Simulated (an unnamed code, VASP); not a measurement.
# Two plane-wave programs on BaTe

The input INCAR:

```
SYSTEM = BaTe
ALGO = Normal ; EDIFF = 1E-6
ENCUT = 520 ; GGA = PS
ISIF = 2 ; ISMEAR = 0
LASPH = .True. ; LCHARG = .False.
LREAL = .False. ; LWAVE = .False.
NBANDS = 15 ; NELM = 80
PREC = Accurate ; SIGMA = 0.05
```

The input KPOINTS:

```
k-points
0
Gamma
  8 8 8
  0 0 0
```

POSCAR

```
BaTe
1.0
    0.0000000000      3.4708873448      3.4708873448
    3.4708873448      0.0000000000      3.4708873448
    3.4708873448      3.4708873448      0.0000000000
Ba Te
1 1
Direct
    0.4827133542      0.5172866458      0.5172866458
    0.0000000000      0.0000000000      0.0000000000
```

Input for the unnamed code:

```yaml
crystal:
  lattice:
    - [0.0, 3.4708873448, 3.4708873448]
    - [3.4708873448, 0.0, 3.4708873448]
    - [3.4708873448, 3.4708873448, 0.0]
  atoms:
    - { symbol: Ba, position: [0.4827133542, 0.5172866458, 0.5172866458] }
    - { symbol: Te, position: [0.0, 0.0, 0.0] }
basis:
  ecutwfc: 420
  ecutrho_ratio: 4
kpoints:
  mp_grid: { grid: [8, 8, 8] }
hamiltonian:
  xc: pbesol
scf:
  occupations: { method: gaussian, width: 0.05 }
output:
  forces: true
  stress: true
  eigenvalues: true
```

Alike in both runs: task single point; functional PBEsol; k mesh 8 × 8 × 8; occupations gaussian, width 0.05 eV; no spin polarisation.

```csv
,VASP,unnamed code
version,VASP 6.6.1,unnamed code
potentials or method,"VASP PAW PBE potentials, release 64 (Ba_sv, Te)","scalar-relativistic, plane waves, PAW"
plane-wave cutoff (eV),520,420
valence electrons in the cell,16,26
```

```tsv
	VASP	unnamed code	unnamed code less VASP
gap on the k mesh at the Fermi level (eV)	1.40	1.49	+0.088
least direct gap on the mesh (eV)	1.76	1.82	+0.057
pressure (GPa)	0.5	0.1	-0.39
traceless stress, the component that is largest in VASP (GPa)	0.34	0.33	-0.019
rms of the force components (eV/Å)	0.169	0.160	-0.0090
```

VASP's potentials were made for PBE, not for PBEsol. Atom by atom the forces differ by 0.009 eV/Å (rms over components). VASP's potentials hold 16 valence electrons a cell and the unnamed code's 26, so a difference there can come from the potentials and not from the codes.

Neither program's run includes spin-orbit coupling.
